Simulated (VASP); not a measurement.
Set up this calculation in VASP 6.6.1, as the native input.

```yaml
Task: relaxation of cell and atoms
Functional: PBEsol
Potentials_or_basis: VASP PAW PBE potentials, release 64 (Co, Si)
Cutoff: 600 eV
k_mesh: 14 × 14 × 14
Occupations: gaussian, width 0.1 eV
Spin: no spin polarisation
Target_pressure: 25 GPa
Dipole_correction: no
Further_INCAR_settings: ALGO = Normal; EDIFF = 1e-07; IBRION = 2; EDIFFG = -0.008; NSW = 70; ISIF = 3
```

The structure of CoSi2 lies in POSCAR:

```
CoSi2
1.0
    0.0000000000      2.5642626441      2.5642626441
    2.5642626441      0.0000000000      2.5642626441
    2.5642626441      2.5642626441      0.0000000000
Co Si
1 2
Direct
    0.0000000000      0.0000000000      0.0000000000
    0.2500000000      0.2500000000      0.2500000000
    0.7500000000      0.7500000000      0.7500000000
```

One way to write it, as run:

INCAR

```
ALGO = Normal ; EDIFF = 1E-7
EDIFFG = -0.008 ; ENCUT = 600
GGA = PS ; IBRION = 2
ISIF = 3 ; ISMEAR = 0
LASPH = True ; LCHARG = False
LREAL = False ; LWAVE = False
NELM = 80 ; NSW = 70
PREC = Accurate ; PSTRESS = 250.0
SIGMA = 0.1
```

KPOINTS

```
k-points
0
Gamma
  14 14 14
```

Potentials or basis: VASP PAW PBE potentials, release 64 (Co, Si).

Run with:

```console
$ cat potpaw_PBE.64/Co/POTCAR potpaw_PBE.64/Si/POTCAR > POTCAR
$ mpirun -np 1 vasp_std > vasp.out
```

Results of the run:

```json
{
  "Relaxed volume": "11.28 Å³/atom",
  "Relaxed cell": "a = 3.631 Å, b = 3.631 Å, c = 3.631 Å, α = 60.00°, β = 60.00°, γ = 60.00°",
  "Space group after relaxing (to 0.1 Å)": "Fm-3m (No. 225)",
  "Energy change on relaxing (the run minimises the enthalpy)": "-6.9 meV/atom",
  "Ionic steps": "3",
  "Pressure after relaxing": "25.0 GPa",
  "Band gap on the k mesh": "zero (an odd number of electrons rules out a gap without spin polarisation)"
}
```

Caveat: the cell is relaxed towards a set pressure, so the run minimises the enthalpy, not the energy; the PAW data sets were made with another functional, which shifts forces and pressure a little; the run has no spin polarisation.

It took 110 s on 1 thread of Intel(R) Xeon(R) Platinum 8488C (Sapphire Rapids) (shared host), peak memory 0.21 GiB.
